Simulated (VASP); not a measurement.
# SnO in VASP: single point with PBE+D3(BJ)

Aim: the single point of SnO with PBE+D3(BJ).

All numbers are computed with VASP 6.6.1; they aren't measurements. Logs are shortened: lines on timing, memory, paths and dates and some standing lists are left out, and cuts for length are marked.

## Step 1: The cell of the first run

The cell holds a slab with vacuum, 8 atoms: a = 3.933 Å, b = 3.378 Å, c = 43.258 Å, α = 90.00°, β = 90.00°, γ = 90.00°.

## Step 2: Single point, PBE+D3(BJ)

File INCAR:

```
  PREC = Accurate
  ENCUT = 520
  EDIFF = 1E-6
  ISMEAR = 0
  SIGMA = 0.02
  LREAL = False
  LASPH = True
  NELM = 120
  ALGO = Normal
  ISIF = 2
  LWAVE = False
  LCHARG = True
  LDIPOL = True
  IDIPOL = 3
  DIPOL = 0.5 0.5 0.500
  GGA = PE
  IVDW = 12
  LELF = True
  LVHAR = True
  LVACPOTAV = True
  NBANDS = 50
  GGA_COMPAT = False
  NELMDL = -8
```

File KPOINTS:

```
regular mesh
0
Gamma
  6 8 1
```

File POSCAR:

```
SnO
1.0
    3.9330666562      0.0000000000      0.0000000000
    0.0000000000      3.3775818249      0.0000000000
    0.0000000000      0.0000000000     43.2584298320
Sn O
4 4
Direct
    0.1286299400      0.2500000000      0.4587168974
    0.6278703502      0.7500000000      0.3972251437
    0.8713700600      0.7500000000      0.6027595534
    0.3779001618      0.2500000000      0.5412649058
    0.4331325451      0.7500000000      0.4436953055
    0.9324053560      0.2500000000      0.4122861690
    0.5688394889      0.2500000000      0.5877337180
    0.0713173804      0.7500000000      0.5563183072
```

Potentials or basis: VASP PAW PBE potentials, release 64 (Sn_d, O).

On the command line:

```
> cat potpaw_PBE.64/Sn_d/POTCAR potpaw_PBE.64/O/POTCAR > POTCAR
> mpirun -np 1 vasp_std > vasp.out
```

OUTCAR:

```text
PREC = Accurate
   ENCUT = 520
   EDIFF = 1E-6
   ISMEAR = 0
   LREAL = False
   LASPH = True
   NELM = 120
   ISIF = 2
   GGA = PE
   IVDW = 12
   NELMDL = -8
 IVDW          = 12

 ion  position               nearest neighbor table
   1  0.129  0.250  0.459-   6 2.15   5 2.17   5 2.17   4 3.70   2 3.71   2 3.71   2 3.72   2 3.72

   2  0.628  0.750  0.397-   5 2.15   6 2.17   6 2.17   1 3.71   1 3.71   1 3.72   1 3.72
   3  0.871  0.750  0.603-   8 2.16   7 2.17   7 2.17   4 3.70   4 3.70   4 3.73   4 3.73
   4  0.378  0.250  0.541-   7 2.15   8 2.17   8 2.17   3 3.70   3 3.70   1 3.70   3 3.73   3 3.73

   5  0.433  0.750  0.444-   2 2.15   1 2.17   1 2.17
   6  0.932  0.250  0.412-   1 2.15   2 2.17   2 2.17
   7  0.569  0.250  0.588-   4 2.15   3 2.17   3 2.17
   8  0.071  0.750  0.556-   3 2.16   4 2.17   4 2.17

  LATTYP: Found a simple orthorhombic cell.
 ALAT       =     3.3775818249
 B/A-ratio  =     1.1644622870
 C/A-ratio  =    12.8075149840

  Lattice vectors:

 A1 = (   0.0000000000,  -3.3775818249,   0.0000000000)
 A2 = (   3.9330666562,   0.0000000000,   0.0000000000)
 A3 = (   0.0000000000,   0.0000000000,  43.2584298320)

Analysis of symmetry for initial positions (statically):
=====================================================================
 Subroutine PRICEL returns:
 Original cell was already a primitive cell.

 Routine SETGRP: Setting up the symmetry group for a
 simple orthorhombic supercell.

 Subroutine GETGRP returns: Found  2 space group operations
 (whereof  1 operations were pure point group operations)
 out of a pool of  8 trial point group operations.

The static configuration has the point symmetry C_1 .
 The point group associated with its full space group is C_1h.

Analysis of symmetry for dynamics (positions and initial velocities):
=====================================================================
 Subroutine PRICEL returns:
 Original cell was already a primitive cell.

 Routine SETGRP: Setting up the symmetry group for a
 simple orthorhombic supercell.

 Subroutine GETGRP returns: Found  2 space group operations
 (whereof  1 operations were pure point group operations)
 out of a pool of  8 trial point group operations.

The dynamic configuration has the point symmetry C_1 .
 The point group associated with its full space group is C_1h.

 Subroutine INISYM returns: Found  2 space group operations
 (whereof  1 operations are pure point group operations),
 and found     1 'primitive' translations

----------------------------------------------------------------------------------------

                                     Primitive cell

  volume of cell :     574.6560

  direct lattice vectors                    reciprocal lattice vectors
     3.933066656  0.000000000  0.000000000     0.254254526  0.000000000  0.000000000
     0.000000000  3.377581825  0.000000000     0.000000000  0.296069807  0.000000000
     0.000000000  0.000000000 43.258429832     0.000000000  0.000000000  0.023116882

  length of vectors
     3.933066656  3.377581825 43.258429832     0.254254526  0.296069807  0.023116882

  position of ions in fractional coordinates (direct lattice)
     0.128629940  0.250000000  0.458716897
     0.627870350  0.750000000  0.397225144
     0.871370060  0.750000000  0.602759553
     0.377900162  0.250000000  0.541264906
     0.433132545  0.750000000  0.443695306
     0.932405356  0.250000000  0.412286169
     0.568839489  0.250000000  0.587733718
     0.071317380  0.750000000  0.556318307

  ion indices of the primitive-cell ions
   primitive index   ion index
                 1           1
                 2           2
                 3           3
                 4           4
                 5           5
                 6           6
                 7           7
                 8           8

----------------------------------------------------------------------------------------

 KPOINTS: regular mesh

Automatic generation of k-mesh.
 Grid dimensions read from file:
 generate k-points for:    6    8    1

 Generating k-lattice:

  Cartesian coordinates                     Fractional coordinates (reciprocal lattice)
     0.042375754  0.000000000  0.000000000     0.166666667  0.000000000  0.000000000
     0.000000000  0.037008726  0.000000000     0.000000000  0.125000000  0.000000000
     0.000000000  0.000000000  0.023116882     0.000000000  0.000000000  1.000000000

  Length of vectors
     0.042375754  0.037008726  0.023116882

  Shift w.r.t. Gamma in fractional coordinates (k-lattice)
     0.000000000  0.000000000  0.000000000

 Subroutine IBZKPT returns following result:
 ===========================================

 Found     20 irreducible k-points:

 Following reciprocal coordinates:
            Coordinates               Weight
  0.000000  0.000000  0.000000      1.000000
  0.166667  0.000000  0.000000      2.000000
  0.333333  0.000000  0.000000      2.000000
  0.500000  0.000000  0.000000      1.000000
  0.000000  0.125000  0.000000      2.000000
  0.166667  0.125000  0.000000      4.000000
[... 12 lines left out ...]
  0.333333  0.500000  0.000000      2.000000
  0.500000  0.500000  0.000000      1.000000
   k-points           NKPTS =     20   k-points in BZ     NKDIM =     20   number of bands    NBANDS=     50
   number of dos      NEDOS =    301   number of ions     NIONS =      8
   total plane-waves  NPLWV = 272160
   dimension x,y,z NGX =    30 NGY =   28 NGZ =  324
   dimension x,y,z NGXF=    60 NGYF=   56 NGZF=  648
   ions per type =               4   4
   NGX,Y,Z   is equivalent  to a cutoff of  12.68, 13.78, 12.45 a.u.
   NGXF,Y,Z  is equivalent  to a cutoff of  25.36, 27.56, 24.90 a.u.
 SYSTEM =  unknown system
   PREC   = accura    normal or accurate (medium, high low for compatibility)
   ISTART =      0    job   : 0-new  1-cont  2-samecut
   ICHARG =      2    charge: 1-file 2-atom 10-const
   ISPIN  =      1    spin polarized calculation?
   LNONCOLLINEAR =      F non collinear calculations
   LSORBIT =      F    spin-orbit coupling
   LASPH  =      T    aspherical Exc in radial PAW
   ENCUT  =  520.0 eV  38.22 Ry    6.18 a.u.   7.31  6.28 80.43*2*pi/ulx,y,z
   NELM   =    120;   NELMIN=  2; NELMDL= -8     # of ELM steps
   EDIFF  = 0.1E-05   stopping-criterion for ELM
   LREAL  =      F    real-space projection
   EDIFFG = 0.1E-04   stopping-criterion for IOM
   NSW    =      0    number of steps for IOM
   IBRION =     -1    ionic relax: 0-MD 1-quasi-New 2-CG
   NFREE  =      0    steps in history (QN), initial steepest desc. (CG)
   ISIF   =      2    stress and relaxation
   ISYM   =      2    0-nonsym 1-usesym 2-fastsym
   POTIM  = 0.5000    time-step for ionic-motion
   TEBEG  =    0.0;   TEEND  =   0.0 temperature during run
   PSTRESS=    0.0 pullay stress
   NELECT =      80.0000    total number of electrons
   NUPDOWN=      -1.0000    fix difference up-down
   EMIN   =  10.00;   EMAX   =-10.00  energy-range for DOS
   EFERMI =   0.00;   METHOD = LEGACY
   ISMEAR =     0;   SIGMA  =   0.02  broadening in eV -4-tet -1-fermi 0-gaus
   EFERMI_NEDOS =   21; number of points for ismear=-14 and -15
   IALGO  =     38    algorithm
   IMIX   =      4    mixing-type and parameters
     AMIX     =   0.40;   BMIX     =  1.00
     AMIX_MAG =   1.60;   BMIX_MAG =  1.00
  volume/ion in A,a.u.               =      71.83       484.75
  Fermi-wavevector in a.u.,A,eV,Ry     =   0.848468  1.603372  9.794808  0.719898
  Thomas-Fermi vector in A             =   1.964136
   LORBIT       =      0    0 simple, 1 ext, 2 COOP (PROOUT), +10 PAW based schemes
   GGA     = PE    functional components
   LHFCALC =     F    Hartree Fock is set to
   AEXX    =    0.0000 exact exchange contribution
   IVDW    =    12    specifies the selected vdW correction
   LEPSILON=     F    determine dielectric tensor
   LRPA    =     F    only Hartree local field effects (RPA)
 non-spin polarized calculation
 Gauss-broadening in eV      SIGMA  =   0.02
  energy-cutoff  :      520.00
  volume of cell :      574.66
 maximum number of plane-waves:     15563
 NGX is ok and might be reduce to    30
   NGX = 15   NGY = 13   NGZ =161

 number of electron      80.0000006 magnetization

 dipolmoment           0.000000      0.000000      0.000602 electrons x Angstroem

 Free energy of the ion-electron system (eV)
  ---------------------------------------------------
  ext. energy  EPLUGINS =         0.00000000
  ---------------------------------------------------
  free energy    TOTEN  =       -44.74959887 eV

  energy without entropy =      -44.74959887  energy(sigma->0) =      -44.74959887

 E-fermi :  -2.0765     XC(G=0):  -2.9322

 val. band max:       -2.1821364931   @ k =   0.0000   0.5000   0.0000
 cond. band min:      -0.6053066904   @ k =   0.0000   0.5000   0.0000
 fundamental gap:      1.5768298027
 Fermi energy:        -2.0765259556

 k-point     1 :       0.0000    0.0000    0.0000
  band No.  band energies     occupation
      1     -23.2460      2.00000
      2     -23.2378      2.00000
      3     -22.9376      2.00000
      4     -22.9339      2.00000
      5     -22.8728      2.00000
      6     -22.8684      2.00000
[... 42 lines left out ...]
     49       2.9716      0.00000
     50       3.1643      0.00000

 k-point     2 :       0.1667    0.0000    0.0000
  band No.  band energies     occupation
      1     -23.2314      2.00000
      2     -23.2233      2.00000
      3     -22.9598      2.00000
      4     -22.9554      2.00000
      5     -22.8639      2.00000
      6     -22.8594      2.00000
[... 946 lines left out ...]
 k-point    20 :       0.5000    0.5000    0.0000
  band No.  band energies     occupation
      1     -23.2506      2.00000
      2     -23.2492      2.00000
      3     -23.2383      2.00000
      4     -23.2308      2.00000
      5     -22.8443      2.00000
      6     -22.8440      2.00000
[... 42 lines left out ...]
     49       4.3451      0.00000
     50       4.5319      0.00000

------------------------ aborting loop because EDIFF is reached ----------------------------------------

 vacuum level on the upper side and lower side of the slab       (xc-potential included)        -0.134        -0.139

 Edisp (eV)   -1.37762

 E8    (eV) :    -0.6134

  FORCE on cell =-STRESS in cart. coord.  units (eV):
  Direction    XX          YY          ZZ          XY          YZ          ZX
  --------------------------------------------------------------------------------------
  -------------------------------------------------------------------------------------
  Total       0.05145    -0.18131     0.25736     0.00000     0.00000     0.58364
  in kB       0.14344    -0.50552     0.71754     0.00000     0.00000     1.62723
  external pressure =        0.12 kB  Pullay stress =        0.00 kB

 VOLUME and BASIS-vectors are now :
 -----------------------------------------------------------------------------
  energy-cutoff  :      520.00
  volume of cell :      574.66
      direct lattice vectors                 reciprocal lattice vectors
     3.933066656  0.000000000  0.000000000     0.254254526  0.000000000  0.000000000
     0.000000000  3.377581825  0.000000000     0.000000000  0.296069807  0.000000000
     0.000000000  0.000000000 43.258429832     0.000000000  0.000000000  0.023116882

 POSITION                                       TOTAL-FORCE (eV/Angst)
 -----------------------------------------------------------------------------------
      0.50591      0.84440     19.84337        -0.123772      0.000000      0.081183
      2.46946      2.53319     17.18334        -0.030634      0.000000     -0.072417
      3.42716      2.53319     26.07443         0.125090      0.000000      0.077011
      1.48631      0.84440     23.41427         0.028813      0.000000     -0.076534
      1.70354      2.53319     19.19356         0.031120      0.000000     -0.006402
      3.66721      0.84440     17.83485         0.029355      0.000000     -0.001824
      2.23728      0.84440     25.42444        -0.030173      0.000000     -0.002968
      0.28050      2.53319     24.06546        -0.029798      0.000000      0.001952
 -----------------------------------------------------------------------------------
    total drift:                               -0.001022     -0.000000     -0.000153

  FREE ENERGIE OF THE ION-ELECTRON SYSTEM (eV)
  ---------------------------------------------------
  free  energy   TOTEN  =       -46.1272227043 eV

  energy  without entropy=      -46.1272227043  energy(sigma->0) =      -46.12722270

 vacuum level on the upper side and lower side of the slab         2.705         2.696
```

It took 43 min on 1 thread of Intel Xeon 8259CL, shared host; peak memory 0.85 GiB.

What came out:

| Property | Result |
| --- | --- |
| Free energy | -46.1272 eV |
| Largest force | 0.148 eV/Å |
| Band gap on the k mesh | 1.58 eV |
| Dispersion energy per atom | -0.172 eV |
| Ionisation potential of the upper face | 4.89 eV |

Forces in eV/Å, atoms in the order of the input:
```
Sn  -0.124  0.000  0.081
Sn  -0.031  0.000 -0.072
Sn   0.125  0.000  0.077
Sn   0.029  0.000 -0.077
O    0.031  0.000 -0.006
O    0.029  0.000 -0.002
O   -0.030  0.000 -0.003
O   -0.030  0.000  0.002
```

Levels at points of the mesh, in eV from the valence-band top:
```
           k point  band 38  band 39  band 40  band 41  band 42  band 43
(0.00, 0.00, 0.00)    -1.84    -1.03    -0.35     2.90     3.09     3.14
(0.50, 0.00, 0.00)    -1.19    -1.18    -0.93     1.82     2.07     2.15
(0.00, 0.50, 0.00)    -0.77    -0.77     0.00     1.58     2.11     2.18
(0.50, 0.50, 0.00)    -0.65    -0.62    -0.49     3.01     3.09     3.43
```

Caveat: spin-orbit coupling is left out, which moves the levels of the heavy elements.
